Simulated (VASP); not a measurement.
Here is a VASP 6.6.1 calculation.

File INCAR:

```
SYSTEM = RuBr2
PREC = Accurate
ENCUT = 520
EDIFF = 1E-6
ISMEAR = -1
SIGMA = 0.02
LREAL = .False.
LASPH = .True.
NELM = 80
ALGO = Normal
ISIF = 2
LWAVE = .False.
LCHARG = .False.
LDIPOL = .True.
IDIPOL = 3
DIPOL = 0.5 0.5 0.298
GGA = PE
NBANDS = 21
```

File KPOINTS:

```
regular mesh
0
Gamma
  6 6 1
  0 0 0
```

File POSCAR:

```
RuBr2
1.0
    3.7782274125      0.0000000000      0.0000000000
   -1.8891137062      3.2720409205      0.0000000000
    0.0000000000      0.0000000000     30.2001116944
Ru Br
1 2
Direct
    0.0000000000      0.0000000000      0.2980121428
    0.3333333333      0.6666666667      0.3414446077
    0.6666666667      0.3333333333      0.2545796780
```

Potentials or basis: VASP PAW PBE potentials, release 64 (Ru_pv, Br).

The run is started by

```console
$ cat potpaw_PBE.64/Ru_pv/POTCAR potpaw_PBE.64/Br/POTCAR > POTCAR
$ mpirun -np 1 vasp_std > vasp.out
```

(1) Estimate the largest force.

(2) Estimate the band gap on the k mesh.

## Answers

(1) 0.005 eV/Å.

(2) 1.22 eV.

Run time: the PBE single point behind this (3 atoms in its input) needed 2 min on one MPI rank of virtual AMD Turin. The host was shared with other jobs, which can slow a run.
